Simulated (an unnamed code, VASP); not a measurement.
One calculation of P5C, two programs

```xyz
6
Lattice="5.4590 0.0000 0.0000 -2.7295 4.7276 0.0000 0.0000 0.0000 3.0265" Properties=species:S:1:pos:R:3 pbc="T T T"
P    -1.9311    3.3447    0.0000
P     3.8622    0.0000    0.0000
P     0.7984    1.3829    0.0000
P     2.7295    1.5759    1.5133
P     0.0000    3.1518    1.5133
C     0.0000    0.0000    1.5133
```

Change from the starting cell: species swapped into the LiMg5 type (P-62m, No. 189).

Alike in both runs: functional PBE; k mesh 12 × 12 × 8; occupations gaussian, width 0.1 eV; no spin polarisation.

The unnamed code relaxed the structure, and its values are those at the end. VASP's run is a single point on that final structure, the one shown.

|  | VASP | unnamed code |
| --- | --- | --- |
| version | VASP 6.6.1 | unnamed code |
| potentials or method | VASP PAW PBE potentials, release 64 (P, C) | scalar-relativistic, plane waves, PAW |
| plane-wave cutoff (eV) | 520 | 420 |
| valence electrons in the cell | 29 | 29 |

VASP gave:

* gap on the k mesh at the Fermi level (eV): none
* pressure (GPa): -0.2

Task: Estimate the unnamed code's values.

Result: gap on the k mesh at the Fermi level (eV): none; pressure (GPa): 0.0.

A gap of «none» marks a metal or a gap that the smearing closes.

How long it took:

|  | unnamed code | VASP |
| --- | --- | --- |
| wall time | 5.9 min | not given |
| run on | 1 thread | 1 core |
| processor | Arm Neoverse V1 | Intel Xeon 8259CL |
| launch command | `dft run input.yaml --threads 1 --pin off --max-ram 2560MiB --backend cpu --events-out ev --progress --plain --runs-dir out` | `mpirun -np 1 vasp_std > vasp.out` |

Each run was timed once on a host shared with other jobs, which can slow it. The unnamed code's time covers its whole relaxation, of 17 steps. The unnamed code was a development build. These times show the scale of the cost.
